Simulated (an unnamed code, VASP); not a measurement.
## One calculation of ZrH, two programs

```
Zr H
1.0
     3.28546    0.00000    0.00000
     0.00000    3.28546    0.00000
     0.00000    0.00000    5.01311
Zr H
2 2
Direct
  0.00000 0.50000 0.00000
  0.50000 0.00000 0.50000
  0.00000 0.00000 0.75000
  0.00000 0.00000 0.25000
```

Change from the starting cell: volume scaled by 1.04, crystal datasets.

Alike in both runs: task electric field gradients; functional PBEsol; k mesh 9 × 9 × 6; occupations fermi-dirac, width 0.02 eV; no spin polarisation.

|  | VASP | unnamed code |
| --- | --- | --- |
| version | VASP 6.6.1 | unnamed code |
| potentials or method | VASP PAW PBE potentials, release 64 (Zr_sv, H), cutoff 520 eV | all-electron PAW with datasets made for the crystal, scalar-relativistic |

The unnamed code gave:

| Property | Result |
| --- | --- |
| pressure (GPa) | -6.7 |
| traceless stress, the component that is largest in VASP (GPa) | 0.70 |
| size of Vzz on the site where it differs most (V/Å²) | 66.6 |

**Question.** What did VASP give for the same quantities?

**Answer.** Pressure (GPa): -6.7; traceless stress, the component that is largest in VASP (GPa): 0.70; size of Vzz on the site where it differs most (V/Å²): 69.4.

VASP's potentials were made for PBE, not for PBEsol. The unnamed code ran all-electron here, and VASP with PAW potentials.

Run times:

|  | VASP | unnamed code |
| --- | --- | --- |
| wall time | not given | 18 s |
| run on | 1 core | 1 thread |
| processor | AMD EPYC 9R14 (Zen 4) | Intel Xeon Platinum 8259CL (Skylake/Cascade Lake) |
| launch command | `mpirun -np 1 vasp_std > vasp.out` | `dft run input.yaml --threads 1 --pin off --max-ram 4096MiB --backend cpu --events-out ev --progress --plain --runs-dir out` |

Each run was timed once on a shared host, so it is rough. A time includes anything else that the run computed. The unnamed code was a development build.
